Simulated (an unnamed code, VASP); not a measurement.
## GaAs: VASP beside the unnamed code

```
Ga As
1.0
     0.00000    2.81354    2.81354
     2.81354    0.00000    2.81354
     2.81354    2.81354    0.00000
Ga As
1 1
Direct
  0.00000 0.00000 0.00000
  0.25000 0.25000 0.25000
```

Alike in both runs: task single point; functional r2SCAN; k mesh 6 × 6 × 6; occupations gaussian, width 0.05 eV; no spin polarisation.

```csv
,VASP,unnamed code
version,VASP 6.6.1,unnamed code
potentials or method,"VASP PAW PBE potentials, release 64 (Ga_d, As)","scalar-relativistic, plane waves, PAW"
plane-wave cutoff (eV),520,500
valence electrons in the cell,18,28
```

```csv
,VASP,unnamed code,unnamed code less VASP
gap on the k mesh at the Fermi level (eV),1.11,1.13,+0.020
least direct gap on the mesh (eV),1.11,1.13,+0.020
pressure (GPa),1.7,1.6,-0.11
```

VASP's potentials were made for PBE, not for r2SCAN. VASP's potentials hold 18 valence electrons a cell and the unnamed code's 28, so a difference there can come from the potentials and not from the codes.

Run times:

|  | VASP | unnamed code |
| --- | --- | --- |
| wall time | not given | 2.5 s |
| run on | 1 core | 1 thread |
| processor | AMD EPYC 7R13 (Zen 3) | Intel Xeon at 2.3 GHz |
| launch command | `mpirun -np 1 vasp_std > vasp.out` | `dft run input.yaml --threads 1 --pin off --max-ram 4096MiB --backend cpu --events-out ev --progress --plain --runs-dir out` |

Each run was timed once on a host shared with other jobs, which can slow it. A run may also have computed things that aren't shown. The unnamed code was a development build.
